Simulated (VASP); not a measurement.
Wanted: the native input for a VASP 6.6.1 run.

* Task: single point
* Functional: LDA
* Potentials or basis: VASP PAW LDA potentials, release 64 (Si)
* Cutoff: 520 eV
* k mesh: 2 × 2 × 2
* Occupations: fermi-dirac, width 0.02 eV
* Spin: no spin polarisation
* Dipole correction: no
* Further INCAR settings: LREAL = Auto; ALGO = Normal; EDIFF = 1e-06; NBANDS = 48

The structure of Si (a cell with a defect) lies in POSCAR:

```
Si
1.0
    0.0000000000      5.4300000000      5.4300000000
    5.4300000000      0.0000000000      5.4300000000
    5.4300000000      5.4300000000      0.0000000000
Si
17
Direct
   -0.0016319521     -0.0011026703     -0.0078746777
    0.1408770718      0.1413956722      0.0764153775
    0.0154896869      0.0160305709      0.4525580110
    0.1152409761      0.1157332413      0.6202890424
   -0.0016328729      0.5106923573     -0.0078616022
    0.1146802026      0.6264564457      0.1325023020
   -0.0231043278      0.5094684162      0.5042872007
    0.1152089319      0.6488520258      0.6203024862
    0.5101729282     -0.0011036832     -0.0078710866
    0.6259276243      0.1152116022      0.1324988950
    0.5089454880     -0.0225749540      0.5042858195
    0.6483044199      0.1157346225      0.6202913444
    0.4841380295      0.4846678637      0.0466310313
    0.6259264273      0.6264562615      0.1325113260
    0.5089174033      0.5094356354      0.5042982505
    0.6094222836      0.6099504604      0.6707587477
    0.3115802947      0.3121513812      0.5642156538
```

The input as run:

INCAR

```
SYSTEM = Si
ALGO = Normal
EDIFF = 1E-6
ENCUT = 520
ISIF = 2
ISMEAR = -1
LASPH = .TRUE.
LCHARG = .TRUE.
LELF = .TRUE.
LREAL = Auto
LVHAR = .TRUE.
LWAVE = .FALSE.
NBANDS = 48
NELM = 60
PREC = Accurate
SIGMA = 0.02
```

KPOINTS

```
k-points
0
G
  2 2 2
  0 0 0
```

Potentials or basis: VASP PAW LDA potentials, release 64 (Si).

The run is started by

```bash
$ cat potpaw_LDA.64/Si/POTCAR > POTCAR
$ mpirun -np 1 vasp_std > vasp.out
```

It gave:

```yaml
Pressure: 1.4 GPa
Largest_force: 0.005 eV/Å
Band_gap_on_the_k_mesh: zero (band 34 reaches 6.67 eV, above the bottom of band 35 at 6.63 eV)
```

Caveat: the k points lie up to 0.50 Å⁻¹ apart.

Run time: 2.3 min on 1 thread of Intel(R) Xeon(R) 6975P-C (Granite Rapids) (shared host), peak memory 0.37 GiB.
